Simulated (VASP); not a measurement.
ScSb3S: single point with PBE

Crystal: ScSb3S.

```
Sc Sb S
1.0
     4.55394    0.00000    0.00000
     0.00000    4.55394    0.00000
     0.00000    0.00000    7.74842
Sc Sb S
1 3 1
Direct
  0.00000 0.00000 0.18291
  0.50000 0.50000 0.10160
  0.00000 0.50000 0.42828
  0.50000 0.00000 0.42828
  0.50000 0.50000 0.62683
```

The cell was generated, and may not be a known phase.

- Program: VASP 6.6.1
- Task: single point
- Functional: PBE
- Potentials or basis: VASP PAW PBE potentials, release 64 (Sc_sv, Sb, S)
- Cutoff: 520 eV
- k mesh: 4 × 4 × 4
- Occupations: gaussian, width 0.1 eV
- Spin: no spin polarisation
- Dipole correction: no
- Further INCAR settings: ALGO = Normal; EDIFF = 1e-07; NBANDS = 24

The pressure is -0.1 GPa. The largest force is 0.041 eV/Å. The band gap on the k mesh is zero (bands 16 and 17 overlap by 1.62 eV).

Forces in eV/Å, atoms in the order of the input:
```
Sc   0.000  0.000 -0.010
Sb   0.000  0.000  0.017
Sb   0.000  0.000  0.017
Sb   0.000  0.000  0.017
S    0.000  0.000 -0.041
```

Levels at points of the mesh, in eV from the Fermi level:
```tsv
k point	band 14	band 15	band 16	band 17	band 18	band 19
(0.00, 0.00, 0.00)	-1.66	-1.25	-0.58	-0.58	0.64	0.88
(0.50, 0.00, 0.00)	-1.96	-1.65	-1.38	1.01	1.20	1.47
(0.50, 0.50, 0.00)	-1.93	-0.62	1.04	1.12	1.20	1.20
(0.00, 0.00, 0.50)	-1.75	-1.28	-0.53	-0.53	-0.03	0.88
(0.50, 0.00, 0.50)	-2.01	-1.75	-1.26	0.36	1.09	1.45
(0.50, 0.50, 0.50)	-1.65	-1.65	0.98	1.02	1.02	1.12
```

It took 110 s on 1 thread of Intel(R) Xeon(R) Platinum 8175M CPU @ 2.50GHz (Skylake/Cascade Lake), on a shared host, peak memory 0.29 GiB.

Caveat: spin-orbit coupling is left out, which moves the levels of the heavy elements; this functional lacks dispersion, which binds layers or chains, so the pressure and a relaxed spacing across them are unreliable.
